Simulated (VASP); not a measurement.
# MgO (P6_3mc) in VASP: further runs

Runs on MgO. Level: HSE06. Tasks: single point.

Everything below comes from runs of VASP 6.6.1. Logs are shortened: lines on timing, memory, paths and dates and some standing lists are left out, and cuts for length are marked.

## (1) The cell of the first run

It takes space group P6_3mc (No. 186, hexagonal). The conventional cell has a = 3.288 Å, b = 3.288 Å, c = 5.034 Å, α = 90.00°, β = 90.00°, γ = 120.00°. Within 2.6 Å of Mg (site symmetry 3m) lie 4 O at 1.97 to 1.99 Å. Within 2.6 Å of O (site symmetry 3m) lie 4 Mg at 1.97 to 1.99 Å.

## (2) Single point, HSE06

POSCAR

```
MgO
1.0
    3.2882172281      0.0000000000      0.0000000000
   -1.6441086140      2.8476796527      0.0000000000
    0.0000000000      0.0000000000      5.0343662748
Mg O
2 2
Direct
    0.3333333333      0.6666666667     -0.0098385227
    0.6666666667      0.3333333333      0.4901614773
    0.3333333333      0.6666666667      0.3848385227
    0.6666666667      0.3333333333      0.8848385227
```

INCAR.step1

```
SYSTEM = MgO
PREC = Accurate
ENCUT = 520
EDIFF = 1E-5
ISMEAR = 0
SIGMA = 0.01
LREAL = .FALSE.
LASPH = .TRUE.
NELM = 80
ALGO = Normal
ISIF = 2
LWAVE = .TRUE.
LCHARG = .FALSE.
GGA = PE
NBANDS = 16
```

INCAR.step2

```
SYSTEM = MgO
PREC = Accurate
ENCUT = 520
EDIFF = 1E-7
ISMEAR = 0
SIGMA = 0.01
LREAL = .FALSE.
LASPH = .TRUE.
NELM = 80
ALGO = Normal
ISIF = 2
LWAVE = .FALSE.
LCHARG = .FALSE.
GGA = PE
LHFCALC = .TRUE.
HFSCREEN = 0.2079
PRECFOCK = Normal
ISTART = 1
NBANDS = 16
```

KPOINTS

```
Automatic mesh
0
G
  6 6 4
  0 0 0
```

Potentials or basis: VASP PAW PBE potentials, release 64 (Mg, O).

Run with:

```
$ cat potpaw_PBE.64/Mg/POTCAR potpaw_PBE.64/O/POTCAR > POTCAR
$ cp INCAR.step1 INCAR
$ mpirun -np 1 vasp_std > vasp.out
$ cp INCAR.step2 INCAR
$ mpirun -np 1 vasp_std > vasp.out
```

OUTCAR:

```text
SYSTEM = MgO
   PREC = Accurate
   ENCUT = 520
   EDIFF = 1E-7
   ISMEAR = 0
   LREAL = .FALSE.
   LASPH = .TRUE.
   NELM = 80
   ISIF = 2
   GGA = PE
   LHFCALC = .TRUE.
   HFSCREEN = 0.2079
   PRECFOCK = Normal
   ISTART = 1

 ion  position               nearest neighbor table
   1  0.333  0.667  0.990-   4 1.97   4 1.97   4 1.97   3 1.99   2 3.15   2 3.15   2 3.15   2 3.15
                             2 3.15   2 3.15
   2  0.667  0.333  0.490-   3 1.97   3 1.97   3 1.97   4 1.99   1 3.15   1 3.15   1 3.15   1 3.15
                             1 3.15   1 3.15
   3  0.333  0.667  0.385-   2 1.97   2 1.97   2 1.97   1 1.99
   4  0.667  0.333  0.885-   1 1.97   1 1.97   1 1.97   2 1.99

  LATTYP: Found a hexagonal cell.
 ALAT       =     3.2882172281
 C/A-ratio  =     1.5310321446

  Lattice vectors:

 A1 = (   3.2882172281,   0.0000000000,   0.0000000000)
 A2 = (  -1.6441086140,   2.8476796527,   0.0000000000)
 A3 = (   0.0000000000,   0.0000000000,   5.0343662748)

Analysis of symmetry for initial positions (statically):
=====================================================================
 Subroutine PRICEL returns:
 Original cell was already a primitive cell.

 Routine SETGRP: Setting up the symmetry group for a
 hexagonal supercell.

 Subroutine GETGRP returns: Found 12 space group operations
 (whereof  6 operations were pure point group operations)
 out of a pool of 24 trial point group operations.

The static configuration has the point symmetry C_3v.
 The point group associated with its full space group is C_6v.

Analysis of symmetry for dynamics (positions and initial velocities):
=====================================================================
 Subroutine PRICEL returns:
 Original cell was already a primitive cell.

 Routine SETGRP: Setting up the symmetry group for a
 hexagonal supercell.

 Subroutine GETGRP returns: Found 12 space group operations
 (whereof  6 operations were pure point group operations)
 out of a pool of 24 trial point group operations.

The dynamic configuration has the point symmetry C_3v.
 The point group associated with its full space group is C_6v.

 Subroutine INISYM returns: Found 12 space group operations
 (whereof  6 operations are pure point group operations),
 and found     1 'primitive' translations

----------------------------------------------------------------------------------------
[... 102 lines left out ...]
   TEBEG  =    0.0;   TEEND  =   0.0 temperature during run
   PSTRESS=    0.0 pullay stress
   NELECT =      16.0000    total number of electrons
   NUPDOWN=      -1.0000    fix difference up-down
   EMIN   =  10.00;   EMAX   =-10.00  energy-range for DOS
   EFERMI =   0.00;   METHOD = LEGACY
   ISMEAR =     0;   SIGMA  =   0.01  broadening in eV -4-tet -1-fermi 0-gaus
   EFERMI_NEDOS =   21; number of points for ismear=-14 and -15
   IALGO  =     38    algorithm
   IMIX   =      1    mixing-type and parameters
     AMIX     =   0.40;   BMIX     =  1.00
     AMIX_MAG =   1.60;   BMIX_MAG =  1.00
  volume/ion in A,a.u.               =      11.79        79.53
  Fermi-wavevector in a.u.,A,eV,Ry     =   1.141956  2.157984 17.742859  1.304063
  Thomas-Fermi vector in A             =   2.278655
   LORBIT       =      0    0 simple, 1 ext, 2 COOP (PROOUT), +10 PAW based schemes
   GGA     = PE    functional components
   LHFCALC =     T    Hartree Fock is set to
   PRECFOCK=normal    Normal, Fast or Accurate (Low or Medium for compatibility)
   ENCUT4O =  -1.0   cutoff for four orbital integrals eV
   NKREDX  =     1    reduce k-point grid by
   NKREDY  =     1    reduce k-point grid by
   NKREDZ  =     1    reduce k-point grid by
   AEXX    =    0.2500 exact exchange contribution
   HFSCREEN=    0.2079 screening length (either q_TF or 0.3 A-1)
   HFSCREENC=   0.2079 screening length for correlation (either q_TF or 0.3 A-1)
   ENCUTFOCK=  -1.0 apply spherical cutoff to Coloumb kernel
   IVDW    =     0    specifies the selected vdW correction
   LEPSILON=     F    determine dielectric tensor
   LRPA    =     F    only Hartree local field effects (RPA)
 non-spin polarized calculation
 Gauss-broadening in eV      SIGMA  =   0.01
  energy-cutoff  :      520.00
  volume of cell :       47.14
 maximum number of plane-waves:      1284
  NGX = 20; NGY = 20; NGZ = 30

 number of electron      16.0000010 magnetization

 Free energy of the ion-electron system (eV)
  ---------------------------------------------------
  ext. energy  EPLUGINS =         0.00000000
  ---------------------------------------------------
  free energy    TOTEN  =       -28.02984851 eV

  energy without entropy =      -28.02984851  energy(sigma->0) =      -28.02984851

 E-fermi :  -0.0853     XC(G=0):  -8.0344

 val. band max:       -0.1264662522   @ k =   0.0000   0.0000   0.0000
 cond. band min:       5.0034232911   @ k =   0.0000   0.0000   0.0000
 fundamental gap:      5.1298895433
 Fermi energy:        -0.0852627747

 k-point     1 :       0.0000    0.0000    0.0000
  band No.  band energies     occupation
      1     -17.8390      2.00000
      2     -17.0125      2.00000
      3      -3.5864      2.00000
      4      -0.8702      2.00000
      5      -0.8702      2.00000
      6      -0.5194      2.00000
[... 376 lines left out ...]
      3      -2.8578      2.00000
      4      -2.8578      2.00000
      5      -2.3233      2.00000
      6      -2.3233      2.00000
[... 8 lines left out ...]
     15      17.7326      0.00000
     16      17.7326      0.00000

------------------------ aborting loop because EDIFF is reached ----------------------------------------

  FORCE on cell =-STRESS in cart. coord.  units (eV):
  Direction    XX          YY          ZZ          XY          YZ          ZX
  --------------------------------------------------------------------------------------
  -------------------------------------------------------------------------------------
  Total       -0.0389868     -0.0389868      0.0103611     -0.0000000      0.0000000      0.0000000
  in kB       -1.3250486     -1.3250486      0.3521429     -0.0000000      0.0000000      0.0000000
  external PRESSURE =      -0.7659848 kB  Pullay stress =       0.0000000 kB

 VOLUME and BASIS-vectors are now :
 -----------------------------------------------------------------------------
  energy-cutoff  :      520.00
  volume of cell :       47.14
      direct lattice vectors                 reciprocal lattice vectors
     3.288217228  0.000000000  0.000000000     0.304116161  0.175581547  0.000000000
    -1.644108614  2.847679653  0.000000000     0.000000000  0.351163095  0.000000000
     0.000000000  0.000000000  5.034366275     0.000000000  0.000000000  0.198634733

 POSITION                                       TOTAL-FORCE (eV/Angst)
 -----------------------------------------------------------------------------------
     -0.00000      1.89845      4.98484         0.000000     -0.000000      0.003681
      1.64411      0.94923      2.46765        -0.000000     -0.000000      0.003681
     -0.00000      1.89845      1.93742         0.000000      0.000000     -0.003681
      1.64411      0.94923      4.45460        -0.000000     -0.000000     -0.003681
 -----------------------------------------------------------------------------------
    total drift:                               -0.000000     -0.000000      0.001449

  FREE ENERGIE OF THE ION-ELECTRON SYSTEM (eV)
  ---------------------------------------------------
  free  energy   TOTEN  =       -28.0298485086 eV

  energy  without entropy=      -28.0298485086  energy(sigma->0) =      -28.02984851
```

Run time: 25 min. Hardware: 1 thread of Intel Xeon 6975P-C (Granite Rapids), shared host; peak memory 0.28 GiB.

What came out:

```
Free energy            : -28.0298 eV
Pressure               : -0.1 GPa
Largest force          : 0.004 eV/Å
Band gap on the k mesh : 5.13 eV
```

Forces in eV/Å, atoms in the order of the input:
```
Mg   0.000  0.000  0.004
Mg   0.000  0.000  0.004
O    0.000  0.000 -0.004
O    0.000  0.000 -0.004
```

Levels at points of the mesh, in eV from the valence-band top:
```tsv
k point	band 5	band 6	band 7	band 8	band 9	band 10	band 11	band 12
(0.00, 0.00, 0.00)	-0.74	-0.39	-0.39	0.00	5.13	10.36	12.27	16.19
(0.50, 0.00, 0.00)	-1.83	-1.32	-0.84	-0.51	9.60	9.81	11.10	12.72
(0.00, 0.00, 0.50)	-0.57	-0.57	-0.57	-0.57	7.71	7.71	15.12	15.12
(0.50, 0.00, 0.50)	-0.94	-0.94	-0.75	-0.75	9.12	9.12	12.85	12.85
```

Caveat: the structure was generated, so it needn't be the stable form of MgO; the PAW data sets were made with another functional, which shifts forces and pressure a little.

## (3) Single point, HSE06 (strain +1.0%)

POSCAR

```
MgO
1.0
    3.3210994004      0.0000000000      0.0000000000
   -1.6605497002      2.8761564492      0.0000000000
    0.0000000000      0.0000000000      5.0847099375
Mg O
2 2
Direct
    0.3333333333      0.6666666667     -0.0095101543
    0.6666666667      0.3333333333      0.4904898457
    0.3333333333      0.6666666667      0.3845101543
    0.6666666667      0.3333333333      0.8845101543
```

INCAR.step1

```
ALGO = Normal
EDIFF = 1E-5
ENCUT = 520
GGA = PE
ISIF = 2
ISMEAR = 0
LASPH = True
LCHARG = False
LREAL = False
LWAVE = True
NBANDS = 16
NELM = 60
PREC = Accurate
SIGMA = 0.01
```

INCAR.step2

```
ALGO = Normal
EDIFF = 1E-7
ENCUT = 520
GGA = PE
HFSCREEN = 0.2079
ISIF = 2
ISMEAR = 0
ISTART = 1
LASPH = True
LCHARG = False
LHFCALC = True
LREAL = False
LWAVE = False
NBANDS = 16
NELM = 60
PREC = Accurate
PRECFOCK = Normal
SIGMA = 0.01
```

KPOINTS

```
k-points
0
Gamma
  6 6 4
```

Potentials or basis: VASP PAW PBE potentials, release 64 (Mg, O).

Run with:

```
$ cat potpaw_PBE.64/Mg/POTCAR potpaw_PBE.64/O/POTCAR > POTCAR
$ cp INCAR.step1 INCAR
$ mpirun -np 1 vasp_std > vasp.out
$ cp INCAR.step2 INCAR
$ mpirun -np 1 vasp_std > vasp.out
```

OUTCAR:

```text
EDIFF = 1E-7
   ENCUT = 520
   GGA = PE
   HFSCREEN = 0.2079
   ISIF = 2
   ISMEAR = 0
   ISTART = 1
   LASPH = True
   LHFCALC = True
   LREAL = False
   NELM = 60
   PREC = Accurate
   PRECFOCK = Normal

 ion  position               nearest neighbor table
   1  0.333  0.667  0.990-   4 1.99   4 1.99   4 1.99   3 2.00   2 3.18   2 3.18   2 3.18   2 3.18
                             2 3.18   2 3.18
   2  0.667  0.333  0.490-   3 1.99   3 1.99   3 1.99   4 2.00   1 3.18   1 3.18   1 3.18   1 3.18
                             1 3.18   1 3.18
   3  0.333  0.667  0.385-   2 1.99   2 1.99   2 1.99   1 2.00
   4  0.667  0.333  0.885-   1 1.99   1 1.99   1 1.99   2 2.00

  LATTYP: Found a hexagonal cell.
 ALAT       =     3.3210994004
 C/A-ratio  =     1.5310321446

  Lattice vectors:

 A1 = (   3.3210994004,   0.0000000000,   0.0000000000)
 A2 = (  -1.6605497002,   2.8761564492,   0.0000000000)
 A3 = (   0.0000000000,   0.0000000000,   5.0847099375)

Analysis of symmetry for initial positions (statically):
=====================================================================
 Subroutine PRICEL returns:
 Original cell was already a primitive cell.

 Routine SETGRP: Setting up the symmetry group for a
 hexagonal supercell.

 Subroutine GETGRP returns: Found 12 space group operations
 (whereof  6 operations were pure point group operations)
 out of a pool of 24 trial point group operations.

The static configuration has the point symmetry C_3v.
 The point group associated with its full space group is C_6v.

Analysis of symmetry for dynamics (positions and initial velocities):
=====================================================================
 Subroutine PRICEL returns:
 Original cell was already a primitive cell.

 Routine SETGRP: Setting up the symmetry group for a
 hexagonal supercell.

 Subroutine GETGRP returns: Found 12 space group operations
 (whereof  6 operations were pure point group operations)
 out of a pool of 24 trial point group operations.

The dynamic configuration has the point symmetry C_3v.
 The point group associated with its full space group is C_6v.

 Subroutine INISYM returns: Found 12 space group operations
 (whereof  6 operations are pure point group operations),
 and found     1 'primitive' translations

----------------------------------------------------------------------------------------

                                     Primitive cell

  volume of cell :      48.5692

  direct lattice vectors                    reciprocal lattice vectors
     3.321099400  0.000000000  0.000000000     0.301105110  0.173843116  0.000000000
    -1.660549700  2.876156449  0.000000000     0.000000000  0.347686233  0.000000000
     0.000000000  0.000000000  5.084709938     0.000000000  0.000000000  0.196668052

  length of vectors
     3.321099400  3.321099400  5.084709938     0.347686233  0.347686233  0.196668052

  position of ions in fractional coordinates (direct lattice)
     0.333333333  0.666666667  0.990489846
     0.666666667  0.333333333  0.490489846
[... 43 lines left out ...]
  0.333333  0.166667  0.000000     12.000000
[... 13 lines left out ...]
  0.333333  0.166667  0.500000     12.000000
  0.333333  0.333333  0.500000      2.000000
   k-points           NKPTS =     21   k-points in BZ     NKDIM =    144   number of bands    NBANDS=     16
   number of dos      NEDOS =    301   number of ions     NIONS =      4
   total plane-waves  NPLWV =  31360
   dimension x,y,z NGX =    28 NGY =   28 NGZ =   40
   dimension x,y,z NGXF=    56 NGYF=   56 NGZF=   80
   ions per type =               2   2
   NGX,Y,Z   is equivalent  to a cutoff of  14.02, 14.02, 13.08 a.u.
   NGXF,Y,Z  is equivalent  to a cutoff of  28.03, 28.03, 26.16 a.u.
 SYSTEM =  unknown system
   PREC   = accura    normal or accurate (medium, high low for compatibility)
   ISTART =      1    job   : 0-new  1-cont  2-samecut
   ICHARG =      0    charge: 1-file 2-atom 10-const
   ISPIN  =      1    spin polarized calculation?
   LNONCOLLINEAR =      F non collinear calculations
   LSORBIT =      F    spin-orbit coupling
   LASPH  =      T    aspherical Exc in radial PAW
   ENCUT  =  520.0 eV  38.22 Ry    6.18 a.u.   6.18  6.18  9.45*2*pi/ulx,y,z
   NELM   =     60;   NELMIN=  2; NELMDL=  0     # of ELM steps
   EDIFF  = 0.1E-06   stopping-criterion for ELM
   LREAL  =      F    real-space projection
   EDIFFG = 0.1E-05   stopping-criterion for IOM
   NSW    =      0    number of steps for IOM
   IBRION =     -1    ionic relax: 0-MD 1-quasi-New 2-CG
   NFREE  =      0    steps in history (QN), initial steepest desc. (CG)
   ISIF   =      2    stress and relaxation
   ISYM   =      3    0-nonsym 1-usesym 2-fastsym
   POTIM  = 0.5000    time-step for ionic-motion
   TEBEG  =    0.0;   TEEND  =   0.0 temperature during run
   PSTRESS=    0.0 pullay stress
   NELECT =      16.0000    total number of electrons
   NUPDOWN=      -1.0000    fix difference up-down
   EMIN   =  10.00;   EMAX   =-10.00  energy-range for DOS
   EFERMI =   0.00;   METHOD = LEGACY
   ISMEAR =     0;   SIGMA  =   0.01  broadening in eV -4-tet -1-fermi 0-gaus
   EFERMI_NEDOS =   21; number of points for ismear=-14 and -15
   IALGO  =     38    algorithm
   IMIX   =      1    mixing-type and parameters
     AMIX     =   0.40;   BMIX     =  1.00
     AMIX_MAG =   1.60;   BMIX_MAG =  1.00
  volume/ion in A,a.u.               =      12.14        81.94
  Fermi-wavevector in a.u.,A,eV,Ry     =   1.130649  2.136618 17.393255  1.278368
  Thomas-Fermi vector in A             =   2.267346
   LORBIT       =      0    0 simple, 1 ext, 2 COOP (PROOUT), +10 PAW based schemes
   GGA     = PE    functional components
   LHFCALC =     T    Hartree Fock is set to
   PRECFOCK=normal    Normal, Fast or Accurate (Low or Medium for compatibility)
   ENCUT4O =  -1.0   cutoff for four orbital integrals eV
   NKREDX  =     1    reduce k-point grid by
   NKREDY  =     1    reduce k-point grid by
   NKREDZ  =     1    reduce k-point grid by
   AEXX    =    0.2500 exact exchange contribution
   HFSCREEN=    0.2079 screening length (either q_TF or 0.3 A-1)
   HFSCREENC=   0.2079 screening length for correlation (either q_TF or 0.3 A-1)
   ENCUTFOCK=  -1.0 apply spherical cutoff to Coloumb kernel
   IVDW    =     0    specifies the selected vdW correction
   LEPSILON=     F    determine dielectric tensor
   LRPA    =     F    only Hartree local field effects (RPA)
 non-spin polarized calculation
 Gauss-broadening in eV      SIGMA  =   0.01
  energy-cutoff  :      520.00
  volume of cell :       48.57
 maximum number of plane-waves:      1328
 NGX is ok and might be reduce to    28

 number of electron      15.9999999 magnetization

 Free energy of the ion-electron system (eV)
  ---------------------------------------------------
  ext. energy  EPLUGINS =         0.00000000
  ---------------------------------------------------
  free energy    TOTEN  =       -28.01389153 eV

  energy without entropy =      -28.01389153  energy(sigma->0) =      -28.01389153

 E-fermi :  -0.2226     XC(G=0):  -7.9334

 val. band max:       -0.2807216125   @ k =   0.0000   0.0000   0.0000
 cond. band min:       4.6735631898   @ k =   0.0000   0.0000   0.0000
 fundamental gap:      4.9542848023
 Fermi energy:        -0.2225683153

 k-point     1 :       0.0000    0.0000    0.0000
  band No.  band energies     occupation
      1     -17.8916      2.00000
      2     -17.1145      2.00000
      3      -3.6409      2.00000
      4      -0.9996      2.00000
      5      -0.9996      2.00000
      6      -0.6536      2.00000
[... 376 lines left out ...]
      3      -2.9436      2.00000
      4      -2.9436      2.00000
      5      -2.4054      2.00000
      6      -2.4054      2.00000
[... 8 lines left out ...]
     15      17.3558      0.00000
     16      17.3558      0.00000

------------------------ aborting loop because EDIFF is reached ----------------------------------------

  FORCE on cell =-STRESS in cart. coord.  units (eV):
  Direction    XX          YY          ZZ          XY          YZ          ZX
  --------------------------------------------------------------------------------------
  -------------------------------------------------------------------------------------
  Total       -1.2098632     -1.2098632     -0.9282723      0.0000000      0.0000000      0.0000000
  in kB      -39.9104177    -39.9104177    -30.6214243      0.0000000      0.0000000      0.0000000
  external PRESSURE =     -36.8140866 kB  Pullay stress =       0.0000000 kB

 VOLUME and BASIS-vectors are now :
 -----------------------------------------------------------------------------
  energy-cutoff  :      520.00
  volume of cell :       48.57
      direct lattice vectors                 reciprocal lattice vectors
     3.321099400  0.000000000  0.000000000     0.301105110  0.173843116  0.000000000
    -1.660549700  2.876156449  0.000000000     0.000000000  0.347686233  0.000000000
     0.000000000  0.000000000  5.084709938     0.000000000  0.000000000  0.196668052

 POSITION                                       TOTAL-FORCE (eV/Angst)
 -----------------------------------------------------------------------------------
     -0.00000      1.91744      5.03635         0.000000      0.000000      0.005290
      1.66055      0.95872      2.49400        -0.000000     -0.000000      0.005290
     -0.00000      1.91744      1.95512         0.000000      0.000000     -0.005290
      1.66055      0.95872      4.49748        -0.000000      0.000000     -0.005290
 -----------------------------------------------------------------------------------
    total drift:                                0.000000     -0.000000      0.000494

  FREE ENERGIE OF THE ION-ELECTRON SYSTEM (eV)
  ---------------------------------------------------
  free  energy   TOTEN  =       -28.0138915344 eV

  energy  without entropy=      -28.0138915344  energy(sigma->0) =      -28.01389153
```

It took 26 min on 1 thread of Intel Xeon 6975P-C (Granite Rapids), shared host; peak memory 0.29 GiB.

What came out:

```
Free energy            : -28.0139 eV
Pressure               : -3.7 GPa
Largest force          : 0.005 eV/Å
Band gap on the k mesh : 4.95 eV
```

Forces on the atoms (eV/Å):
```
Mg   0.000  0.000  0.005
Mg   0.000  0.000  0.005
O    0.000  0.000 -0.005
O    0.000  0.000 -0.005
```

Caveat: the cell differs from its parent crystal (strain +1.0%); the cell stands under tension; the structure was generated, so it needn't be the stable form of MgO; the PAW data sets were made with another functional, which shifts forces and pressure a little.
